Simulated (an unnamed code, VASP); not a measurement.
## CrC5 in VASP and in the unnamed code

```xyz
12
Lattice="2.4959 0.0000 0.0000 -1.2479 2.1615 0.0000 0.0000 0.0000 21.9874" Properties=species:S:1:pos:R:3 pbc="T T T"
Cr    1.2479    0.7205   12.0301
Cr    0.0000    1.4410    9.9573
C     0.0000    0.0000   17.9788
C     1.2479    0.7205   17.9782
C     0.0000    1.4410   -0.0008
C     1.2479    0.7205    0.0008
C     0.0000    0.0000    4.0086
C     0.0000    1.4410    4.0092
C     0.0000    0.0000   13.9916
C     0.0000    1.4410   13.9886
C     0.0000    0.0000    7.9958
C     1.2479    0.7205    7.9988
```

Alike in both runs: functional PBE; k mesh 7 × 7 × 1; occupations gaussian, width 0.2 eV; collinear spin.

The unnamed code relaxed the structure, and its values are those at the end. VASP's run is a single point on that final structure, the one shown.

|  | VASP | unnamed code |
| --- | --- | --- |
| version | VASP 6.6.1 | unnamed code |
| potentials or method | VASP PAW PBE potentials, release 64 (Cr_sv, C) | scalar-relativistic, plane waves, PAW |
| plane-wave cutoff (eV) | 700 | 420 |
| valence electrons in the cell | 68 | 68 |

|  | VASP | unnamed code | unnamed code less VASP |
| --- | --- | --- | --- |
| gap on the k mesh at the Fermi level (eV) | none | none | - |
| pressure (GPa) | -0.3 | 0.0 | +0.29 |
| rms of the force components (eV/Å) | 0.009 | 0.008 | -0.0014 |
| net moment per atom (μB) | 0.09 | 0.09 | 0.000 |
| size of the moment on the site where the two differ most (μB) | 0.48 | 0.49 | +0.012 |

Site moments also hang on the region over which each program counts them. A gap of «none» marks a metal or a gap that the smearing closes.

The k mesh is coarse, so the values compare programs but aren't converged.

Time and hardware:

- unnamed code: 44 s of wall time on 1 thread of an Intel Xeon 6975P-C (Granite Rapids), started by `dft run input.yaml --threads 1 --pin off --max-ram 2560MiB --backend cpu --events-out ev --progress --plain --runs-dir out`.

Each time is that of a single run on a host shared with other jobs, which can slow it. The unnamed code's time covers its whole relaxation, of 7 steps. The unnamed code was a development build.
